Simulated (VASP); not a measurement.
# CdNiSe3 (Pm-3m) in VASP: a series of runs

Runs on CdNiSe3. Level: PBE. Tasks: single point, relaxation of cell and atoms.

All numbers are computed with VASP 6.6.1; they aren't measurements. Logs are shortened: lines on timing, memory, paths and dates and some standing lists are left out, and cuts for length are marked.

### Step 1. The cell of the first run

It takes space group Pm-3m (No. 221, cubic). Conventional cell: a = 4.767 Å, b = 4.767 Å, c = 4.767 Å, α = 90.00°, β = 90.00°, γ = 90.00°. Within 4.4 Å of Cd (site symmetry m-3m) lie 12 Se at 3.37 Å and 8 Ni at 4.13 Å. Within 3.1 Å of Ni (site symmetry m-3m) lie 6 Se at 2.38 Å. Within 3.1 Å of Se (site symmetry 4/mmm) lie 2 Ni at 2.38 Å.

### Step 2. Single point, PBE

INCAR

```
ALGO     = Normal         # electronic algorithm
EDIFF    = 1E-6           # SCF threshold, eV
ENCUT    = 520            # plane-wave cutoff, eV
GGA      = PE             # functional
ISIF     = 2              # what is computed and relaxed
ISMEAR   = 0              # smearing method
LASPH    = True           # aspherical terms in the spheres
LCHARG   = True           # write CHGCAR
LELF     = True           # ELF
LREAL    = False          # projectors in reciprocal space
LVHAR    = True         
LWAVE    = False          # write WAVECAR
NBANDS   = 28             # bands
NELM     = 100            # most SCF steps
PREC     = Accurate       # precision mode
SIGMA    = 0.1            # smearing width, eV
```

KPOINTS

```
k-points
0
Gamma
  8 8 8
```

POSCAR

```
CdNiSe3
1.0
    4.7673826718      0.0000000000      0.0000000000
    0.0000000000      4.7673826718      0.0000000000
    0.0000000000      0.0000000000      4.7673826718
Cd Ni Se
1 1 3
Direct
    0.5000000000      0.5000000000      0.5000000000
    0.0000000000      0.0000000000      0.0000000000
    0.5000000000      0.0000000000      0.0000000000
    0.0000000000      0.5000000000      0.0000000000
    0.0000000000      0.0000000000      0.5000000000
```

Potentials or basis: VASP PAW PBE potentials, release 64 (Cd, Ni, Se).

On the command line:

```sh
cat potpaw_PBE.64/Cd/POTCAR potpaw_PBE.64/Ni/POTCAR potpaw_PBE.64/Se/POTCAR > POTCAR
mpirun -np 1 vasp_std > vasp.out
```

OUTCAR:

```text
EDIFF = 1E-6
   ENCUT = 520
   GGA = PE
   ISIF = 2
   ISMEAR = 0
   LASPH = True
   LREAL = False
   NELM = 100
   PREC = Accurate

 ion  position               nearest neighbor table
   1  0.500  0.500  0.500-
   2  0.000  0.000  0.000-   3 2.38   4 2.38   5 2.38   5 2.38   4 2.38   3 2.38
   3  0.500  0.000  0.000-   2 2.38   2 2.38
   4  0.000  0.500  0.000-   2 2.38   2 2.38
   5  0.000  0.000  0.500-   2 2.38   2 2.38

  LATTYP: Found a simple cubic cell.
 ALAT       =     4.7673826718

  Lattice vectors:

 A1 = (   4.7673826718,   0.0000000000,   0.0000000000)
 A2 = (   0.0000000000,   4.7673826718,   0.0000000000)
 A3 = (   0.0000000000,   0.0000000000,   4.7673826718)

Analysis of symmetry for initial positions (statically):
=====================================================================
 Subroutine PRICEL returns:
 Original cell was already a primitive cell.

 Routine SETGRP: Setting up the symmetry group for a
 simple cubic supercell.

 Subroutine GETGRP returns: Found 48 space group operations
 (whereof 48 operations were pure point group operations)
 out of a pool of 48 trial point group operations.

The static configuration has the point symmetry O_h .

Analysis of symmetry for dynamics (positions and initial velocities):
=====================================================================
 Subroutine PRICEL returns:
 Original cell was already a primitive cell.

 Routine SETGRP: Setting up the symmetry group for a
 simple cubic supercell.

 Subroutine GETGRP returns: Found 48 space group operations
 (whereof 48 operations were pure point group operations)
 out of a pool of 48 trial point group operations.

The dynamic configuration has the point symmetry O_h .

 Subroutine INISYM returns: Found 48 space group operations
 (whereof 48 operations are pure point group operations),
 and found     1 'primitive' translations

----------------------------------------------------------------------------------------

                                     Primitive cell

  volume of cell :     108.3528

  direct lattice vectors                    reciprocal lattice vectors
     4.767382672  0.000000000  0.000000000     0.209758702  0.000000000  0.000000000
     0.000000000  4.767382672  0.000000000     0.000000000  0.209758702  0.000000000
     0.000000000  0.000000000  4.767382672     0.000000000  0.000000000  0.209758702

  length of vectors
     4.767382672  4.767382672  4.767382672     0.209758702  0.209758702  0.209758702

  position of ions in fractional coordinates (direct lattice)
     0.500000000  0.500000000  0.500000000
     0.000000000  0.000000000  0.000000000
     0.500000000  0.000000000  0.000000000
     0.000000000  0.500000000  0.000000000
     0.000000000  0.000000000  0.500000000

  ion indices of the primitive-cell ions
   primitive index   ion index
                 1           1
                 2           2
                 3           3
                 4           4
                 5           5

----------------------------------------------------------------------------------------

 KPOINTS: k-points

Automatic generation of k-mesh.
 Grid dimensions read from file:
 generate k-points for:    8    8    8

 Generating k-lattice:

  Cartesian coordinates                     Fractional coordinates (reciprocal lattice)
     0.026219838  0.000000000  0.000000000     0.125000000  0.000000000  0.000000000
     0.000000000  0.026219838  0.000000000     0.000000000  0.125000000  0.000000000
     0.000000000  0.000000000  0.026219838     0.000000000  0.000000000  0.125000000

  Length of vectors
     0.026219838  0.026219838  0.026219838

  Shift w.r.t. Gamma in fractional coordinates (k-lattice)
     0.000000000  0.000000000  0.000000000

 Subroutine IBZKPT returns following result:
 ===========================================

 Found     35 irreducible k-points:

 Following reciprocal coordinates:
            Coordinates               Weight
  0.000000  0.000000  0.000000      1.000000
  0.125000  0.000000  0.000000      6.000000
  0.250000  0.000000  0.000000      6.000000
  0.375000  0.000000  0.000000      6.000000
  0.500000  0.000000  0.000000      3.000000
  0.125000  0.125000  0.000000     12.000000
[... 16 lines left out ...]
  0.375000  0.375000  0.125000     24.000000
  0.500000  0.375000  0.125000     24.000000
 [... further k-points ...]
   k-points           NKPTS =     35   k-points in BZ     NKDIM =     35   number of bands    NBANDS=     28
   number of dos      NEDOS =    301   number of ions     NIONS =      5
   total plane-waves  NPLWV =  46656
   dimension x,y,z NGX =    36 NGY =   36 NGZ =   36
   dimension x,y,z NGXF=    72 NGYF=   72 NGZF=   72
   ions per type =               1   1   3
   NGX,Y,Z   is equivalent  to a cutoff of  12.55, 12.55, 12.55 a.u.
   NGXF,Y,Z  is equivalent  to a cutoff of  25.11, 25.11, 25.11 a.u.
 SYSTEM =  unknown system
   PREC   = accura    normal or accurate (medium, high low for compatibility)
   ISTART =      0    job   : 0-new  1-cont  2-samecut
   ICHARG =      2    charge: 1-file 2-atom 10-const
   ISPIN  =      1    spin polarized calculation?
   LNONCOLLINEAR =      F non collinear calculations
   LSORBIT =      F    spin-orbit coupling
   LASPH  =      T    aspherical Exc in radial PAW
   ENCUT  =  520.0 eV  38.22 Ry    6.18 a.u.   8.86  8.86  8.86*2*pi/ulx,y,z
   NELM   =    100;   NELMIN=  2; NELMDL= -5     # of ELM steps
   EDIFF  = 0.1E-05   stopping-criterion for ELM
   LREAL  =      F    real-space projection
   EDIFFG = 0.1E-04   stopping-criterion for IOM
   NSW    =      0    number of steps for IOM
   IBRION =     -1    ionic relax: 0-MD 1-quasi-New 2-CG
   NFREE  =      0    steps in history (QN), initial steepest desc. (CG)
   ISIF   =      2    stress and relaxation
   ISYM   =      2    0-nonsym 1-usesym 2-fastsym
   POTIM  = 0.5000    time-step for ionic-motion
   TEBEG  =    0.0;   TEEND  =   0.0 temperature during run
   PSTRESS=    0.0 pullay stress
   NELECT =      40.0000    total number of electrons
   NUPDOWN=      -1.0000    fix difference up-down
   EMIN   =  10.00;   EMAX   =-10.00  energy-range for DOS
   EFERMI =   0.00;   METHOD = LEGACY
   ISMEAR =     0;   SIGMA  =   0.10  broadening in eV -4-tet -1-fermi 0-gaus
   EFERMI_NEDOS =   21; number of points for ismear=-14 and -15
   IALGO  =     38    algorithm
   IMIX   =      4    mixing-type and parameters
     AMIX     =   0.40;   BMIX     =  1.00
     AMIX_MAG =   1.60;   BMIX_MAG =  1.00
  volume/ion in A,a.u.               =      21.67       146.24
  Fermi-wavevector in a.u.,A,eV,Ry     =   1.174397  2.219288 18.765258  1.379208
  Thomas-Fermi vector in A             =   2.310794
   LORBIT       =      0    0 simple, 1 ext, 2 COOP (PROOUT), +10 PAW based schemes
   GGA     = PE    functional components
   LHFCALC =     F    Hartree Fock is set to
   AEXX    =    0.0000 exact exchange contribution
   IVDW    =     0    specifies the selected vdW correction
   LEPSILON=     F    determine dielectric tensor
   LRPA    =     F    only Hartree local field effects (RPA)
 non-spin polarized calculation
 Gauss-broadening in eV      SIGMA  =   0.10
  energy-cutoff  :      520.00
  volume of cell :      108.35
 maximum number of plane-waves:      2968
 NGX is ok and might be reduce to    36
   NGX = 17   NGY = 17   NGZ = 17

 number of electron      39.9999980 magnetization

 Free energy of the ion-electron system (eV)
  ---------------------------------------------------
  ext. energy  EPLUGINS =         0.00000000
  ---------------------------------------------------
  free energy    TOTEN  =       -15.75612375 eV

  energy without entropy =      -15.73677781  energy(sigma->0) =      -15.74645078

 E-fermi :   3.6309     XC(G=0): -10.1332

 val. band max:        3.6289117067   @ k =   0.3750   0.3750   0.1250
 cond. band min:       3.6579584638   @ k =   0.5000   0.2500   0.0000
 fundamental gap:      0.0290467570
 Fermi energy:         3.6309401831

 k-point     1 :       0.0000    0.0000    0.0000
  band No.  band energies     occupation
      1     -10.6258      2.00000
      2      -8.3874      2.00000
      3      -8.3874      2.00000
      4      -4.5061      2.00000
      5      -4.5061      2.00000
      6      -4.5061      2.00000
[... 20 lines left out ...]
     27      10.7838      0.00000
     28      10.7838      0.00000

 k-point     2 :       0.1250    0.0000    0.0000
  band No.  band energies     occupation
      1     -10.5627      2.00000
      2      -8.4671      2.00000
      3      -8.3787      2.00000
      4      -4.5148      2.00000
      5      -4.5148      2.00000
      6      -4.5057      2.00000
[... 20 lines left out ...]
     27      10.2777      0.00000
     28      10.2777      0.00000

 k-point     3 :       0.2500    0.0000    0.0000
  band No.  band energies     occupation
      1     -10.3850      2.00000
      2      -8.6873      2.00000
      3      -8.3575      2.00000
      4      -4.5352      2.00000
      5      -4.5352      2.00000
      6      -4.5204      2.00000
[... 20 lines left out ...]
     27       9.7146      0.00000
     28      11.0444      0.00000

 k-point     4 :       0.3750    0.0000    0.0000
  band No.  band energies     occupation
      1     -10.1412      2.00000
      2      -8.9771      2.00000
      3      -8.3359      2.00000
      4      -4.5551      2.00000
      5      -4.5551      2.00000
      6      -4.5491      2.00000
[... 20 lines left out ...]
     27       9.8381      0.00000
     28      11.3449      0.00000

 k-point     5 :       0.5000    0.0000    0.0000
  band No.  band energies     occupation
      1      -9.9931      2.00000
      2      -9.1451      2.00000
      3      -8.3268      2.00000
      4      -4.5631      2.00000
      5      -4.5631      2.00000
      6      -4.5612      2.00000
[... 20 lines left out ...]
     27      10.7797      0.00000
     28      11.5364      0.00000

 k-point     6 :       0.1250    0.1250    0.0000
  band No.  band energies     occupation
      1     -10.5000      2.00000
      2      -8.4954      2.00000
      3      -8.4169      2.00000
      4      -4.5256      2.00000
      5      -4.5157      2.00000
      6      -4.5126      2.00000
[... 463 lines left out ...]
      5      -4.5378      2.00000
      6      -4.5308      2.00000
[... 20 lines left out ...]
     27      10.0746      0.00000
     28      11.6666      0.00000

 k-point    22 :       0.5000    0.2500    0.1250
  band No.  band energies     occupation
      1      -9.7039      2.00000
      2      -9.0772      2.00000
      3      -8.5862      2.00000
      4      -4.5434      2.00000
      5      -4.5408      2.00000
      6      -4.5289      2.00000
[... 20 lines left out ...]
     27      10.9813      0.00000
     28      11.7182      0.00000

 k-point    23 :       0.3750    0.3750    0.1250
  band No.  band energies     occupation
      1      -9.6182      2.00000
      2      -8.9406      2.00000
      3      -8.7705      2.00000
      4      -4.5446      2.00000
      5      -4.5362      2.00000
      6      -4.5294      2.00000
[... 20 lines left out ...]
     27      10.3455      0.00000
     28      12.0918      0.00000

 k-point    24 :       0.5000    0.3750    0.1250
  band No.  band energies     occupation
      1      -9.4546      2.00000
      2      -9.0394      2.00000
      3      -8.8175      2.00000
      4      -4.5412      2.00000
      5      -4.5389      2.00000
      6      -4.5302      2.00000
[... 20 lines left out ...]
     27      11.0198      0.00000
     28      11.1446      0.00000

 [... further k-points ...]

------------------------ aborting loop because EDIFF is reached ----------------------------------------

  FORCE on cell =-STRESS in cart. coord.  units (eV):
  Direction    XX          YY          ZZ          XY          YZ          ZX
  --------------------------------------------------------------------------------------
  -------------------------------------------------------------------------------------
  Total        0.0582862      0.0582862      0.0582862      0.0000000      0.0000000     -0.0000000
  in kB        0.8618589      0.8618589      0.8618589      0.0000000      0.0000000     -0.0000000
  external PRESSURE =       0.8618589 kB  Pullay stress =       0.0000000 kB

 VOLUME and BASIS-vectors are now :
 -----------------------------------------------------------------------------
  energy-cutoff  :      520.00
  volume of cell :      108.35
      direct lattice vectors                 reciprocal lattice vectors
     4.767382672  0.000000000  0.000000000     0.209758702  0.000000000  0.000000000
     0.000000000  4.767382672  0.000000000     0.000000000  0.209758702  0.000000000
     0.000000000  0.000000000  4.767382672     0.000000000  0.000000000  0.209758702

 POSITION                                       TOTAL-FORCE (eV/Angst)
 -----------------------------------------------------------------------------------
      2.38369      2.38369      2.38369         0.000000      0.000000      0.000000
      0.00000      0.00000      0.00000         0.000000      0.000000      0.000000
      2.38369      0.00000      0.00000         0.000000      0.000000      0.000000
      0.00000      2.38369      0.00000         0.000000      0.000000      0.000000
      0.00000      0.00000      2.38369         0.000000      0.000000      0.000000
 -----------------------------------------------------------------------------------
    total drift:                                0.000000      0.000000      0.000000

  FREE ENERGIE OF THE ION-ELECTRON SYSTEM (eV)
  ---------------------------------------------------
  free  energy   TOTEN  =       -15.7561237503 eV

  energy  without entropy=      -15.7367778069  energy(sigma->0) =      -15.74645078
```

It took 99 s on 1 thread of Intel Xeon Platinum 8259CL at 2.50GHz (Skylake/Cascade Lake), shared host; peak memory 0.27 GiB.

What came out:

| Property | Result |
| --- | --- |
| Free energy | -15.7561 eV |
| Pressure | 0.1 GPa |
| Band gap on the k mesh | zero (band 20 reaches 4.49 eV, above the bottom of band 21 at 3.29 eV) |

Caveat: the run has no spin polarisation. Spin polarisation is off, so any magnetic state and its effect on volume and gap are missing.

(Continued in part 2 of 2.)
